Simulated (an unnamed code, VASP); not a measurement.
**Two plane-wave programs on SiC**

```
Si C
1.0
     0.00000    2.16453    2.16453
     2.16453    0.00000    2.16453
     2.16453    2.16453    0.00000
Si C
1 1
Cartesian
  3.2468 3.2468 3.2468
  0.0000 0.0000 0.0000
```

Alike in both runs: functional LDA; k mesh 10 × 10 × 10; occupations gaussian, width 0.02 eV; no spin polarisation.

The unnamed code relaxed the structure, and its values are those at the end. VASP's run is a single point on that final structure, the one shown.

|  | VASP | unnamed code |
| --- | --- | --- |
| version | VASP 6.6.1 | unnamed code |
| potentials or method | VASP PAW LDA potentials, release 64 (Si, C), cutoff 600 eV | scalar-relativistic, plane waves, PAW |
| valence electrons in the cell | 8 | 8 |

|  | VASP | unnamed code | unnamed code less VASP |
| --- | --- | --- | --- |
| gap on the k mesh at the Fermi level (eV) | 1.29 | 1.30 | +0.013 |
| least direct gap on the mesh (eV) | 4.52 | 4.54 | +0.017 |
| pressure (GPa) | 0.2 | 0.0 | -0.24 |

LDA's correlation is that of Perdew and Zunger in VASP and of Perdew and Wang (1992) in the unnamed code.

Run times:

|  | unnamed code | VASP |
| --- | --- | --- |
| wall time | 5.5 s | not given |
| run on | 2 threads | 1 core |
| processor | Intel Xeon Platinum 8488C (Sapphire Rapids) | AMD EPYC 7R13 |
| launch command | `dft run input.yaml --threads 2 --pin off --max-ram 5120MiB --backend cpu --events-out ev --progress --plain --runs-dir out` | `mpirun -np 1 vasp_std > vasp.out` |

Each run was timed once on a host shared with other jobs, which can slow it. The unnamed code's time covers its whole relaxation, of 7 steps. The unnamed code was a development build. These times show the scale of the cost.
